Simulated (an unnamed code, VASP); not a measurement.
**Two plane-wave programs on RbSr**

Contents of INCAR:

```
SYSTEM = RbSr
  PREC = Accurate
  ENCUT = 520
  EDIFF = 1E-6
  ISMEAR = 0
  SIGMA = 0.1
  LREAL = .FALSE.
  LASPH = .TRUE.
  NELM = 100
  ALGO = Fast
  ISIF = 2
  LWAVE = .FALSE.
  LCHARG = .FALSE.
  GGA = PE
  NBANDS = 16
```

Contents of KPOINTS:

```
Automatic mesh
0
G
  6 6 4
  0 0 0
```

File POSCAR:

```
RbSr
1.0
    3.8144861600      0.0000000000      0.0000000000
   -1.9072430800      3.3034419100      0.0000000000
    0.0000000000      0.0000000000      6.3864741200
Rb Sr
1 1
Direct
    0.0000000000      0.0000000000      0.0000000000
    0.0000000000      0.0000000000      0.5000000000
```

Input for the unnamed code:

```yaml
crystal:
  lattice:
    - [3.81448616, 0.0, 0.0]
    - [-1.90724308, 3.30344191, 0.0]
    - [0.0, 0.0, 6.38647412]
  atoms:
    - { symbol: Rb, position: [0.0, 0.0, 0.0] }
    - { symbol: Sr, position: [0.0, 0.0, 0.5] }
basis:
  ecutwfc: 420
kpoints:
  mp_grid: { grid: [6, 6, 4] }
hamiltonian:
  xc: pbe
scf:
  occupations: { method: gaussian, width: 0.1 }
  lower_state_search: "off"
output:
  forces: true
  stress: true
  eigenvalues: true
```

Alike in both runs: task single point; functional PBE; k mesh 6 × 6 × 4; occupations gaussian, width 0.1 eV; no spin polarisation.

|  | VASP | unnamed code |
| --- | --- | --- |
| version | VASP 6.6.1 | unnamed code |
| potentials or method | VASP PAW PBE potentials, release 64 (Rb_sv, Sr_sv) | scalar-relativistic, plane waves, PAW |
| plane-wave cutoff (eV) | 520 | 420 |
| valence electrons in the cell | 19 | 19 |

```csv
,VASP,unnamed code,unnamed code less VASP
gap on the k mesh at the Fermi level (eV),none,none,-
pressure (GPa),6.9,6.9,-0.04
"traceless stress, the component that is largest in VASP (GPa)",4.96,4.91,-0.046
```

A gap of «none» marks a metal or a gap that the smearing closes.

Run times:

- unnamed code: 1.6 s of wall time on 1 thread of an Arm Neoverse V1, started by `dft run input.yaml --threads 1 --pin off --max-ram 2560MiB --backend cpu --events-out ev --progress --plain --runs-dir out`.

Each run was timed once on a host shared with other jobs, which can slow it. A run may also have computed things that aren't shown. The unnamed code was a development build. These times show the scale of the cost.
